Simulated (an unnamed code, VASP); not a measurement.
# KNaHCl: VASP beside the unnamed code

```
CELL_PARAMETERS angstrom
4.47872 0.00000 0.00000
0.00000 4.47872 0.00000
0.00000 0.00000 9.78207
ATOMIC_POSITIONS crystal
K 0.00000 0.50000 0.32913
K 0.50000 0.00000 0.67087
Na 0.00000 0.50000 0.93990
Na 0.50000 0.00000 0.06010
H 0.00000 0.00000 0.00000
H 0.50000 0.50000 0.00000
Cl 0.00000 0.50000 0.65394
Cl 0.50000 0.00000 0.34606
```

Change from the starting cell: species swapped into the CaNiBN type (P4/nmm, No. 129).

Alike in both runs: functional PBE; k mesh 6 × 6 × 4; occupations gaussian, width 0.02 eV; no spin polarisation.

The unnamed code relaxed the structure, and its values are those at the end. VASP's run is a single point on that final structure, the one shown.

|  | VASP | unnamed code |
| --- | --- | --- |
| version | VASP 6.6.1 | unnamed code |
| potentials or method | VASP PAW PBE potentials, release 64 (K_sv, Na_pv, H, Cl) | scalar-relativistic, plane waves, PAW |
| plane-wave cutoff (eV) | 520 | 420 |
| valence electrons in the cell | 48 | 52 |

```csv
,VASP,unnamed code,unnamed code less VASP
gap on the k mesh at the Fermi level (eV),2.04,2.04,+0.002
least direct gap on the mesh (eV),2.04,2.04,+0.002
pressure (GPa),0.0,0.0,0.00
```

VASP's potentials hold 48 valence electrons a cell and the unnamed code's 52, so a difference there can come from the potentials and not from the codes.

Cost of the runs:

|  | VASP | unnamed code |
| --- | --- | --- |
| wall time | not given | 52 s |
| run on | 1 core | 1 thread |
| processor | AMD EPYC 9R45 (Zen 5) | Arm Neoverse V1 |
| launch command | `mpirun -np 1 vasp_std > vasp.out` | `dft run input.yaml --threads 1 --pin off --max-ram 2560MiB --backend cpu --events-out ev --progress --plain --runs-dir out` |

Each time is that of a single run on a shared host, so it is rough. The unnamed code's time covers its whole relaxation, of 5 steps. The unnamed code was a development build.
